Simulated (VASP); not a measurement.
## MgSnN: single point with PBE

The system is MgSnN.

```
Mg Sn N
1.0
     2.98449   -1.72830    0.00000
     2.98449    1.72830    0.00000
    -1.92619    0.00000    5.42253
Mg Sn N
1 1 1
Direct
  0.06172 0.06172 0.52211
  0.57441 0.57441 0.04935
  0.69776 0.69776 0.42854
```

```json
{
  "Program": "VASP 6.6.1",
  "Task": "single point",
  "Functional": "PBE",
  "Potentials or basis": "VASP PAW PBE potentials, release 64 (Mg, Sn_d, N)",
  "Cutoff": "600 eV",
  "k mesh": "6 × 6 × 4",
  "Occupations": "gaussian, width 0.1 eV",
  "Spin": "no spin polarisation"
}
```

```json
{"Pressure": "-0.1 GPa", "Largest force": "0.030 eV/Å", "Band gap on the k mesh": "zero (an odd number of electrons rules out a gap without spin polarisation)"}
```

Forces in eV/Å, atoms in the order of the input:
```
Mg   0.001  0.000 -0.012
Sn   0.001  0.000 -0.018
N   -0.002  0.000  0.030
```

Stress tensor (GPa, compression positive):
```
-0.22  0.00 -0.12
 0.00 -0.08  0.00
-0.12  0.00 -0.09
```

Levels at points of the mesh, in eV from the Fermi level:
```csv
k point,band 7,band 8,band 9,band 10,band 11,band 12,band 13,band 14
"(0.00, 0.00, 0.00)",-7.73,-4.18,-0.70,-0.69,3.64,4.65,7.00,7.04
"(0.50, 0.00, 0.00)",-5.26,-4.30,-2.27,-1.20,-0.89,3.55,4.04,5.69
"(0.50, 0.50, 0.00)",-5.54,-4.05,-2.28,-1.31,-0.62,3.38,4.45,5.61
"(0.00, 0.00, 0.50)",-8.55,-1.61,-0.73,-0.72,0.23,7.08,7.16,7.24
"(0.50, 0.00, 0.50)",-5.58,-4.06,-2.29,-1.28,-0.59,3.38,4.50,5.55
"(0.50, 0.50, 0.50)",-5.27,-4.27,-2.26,-1.22,-0.85,3.59,3.99,5.70
```

Run time: 82 s on 1 thread of Intel Xeon 8259CL, with other jobs on the host, peak memory 0.23 GiB.

Caveat: spin-orbit coupling is left out, which moves the levels of the heavy elements.
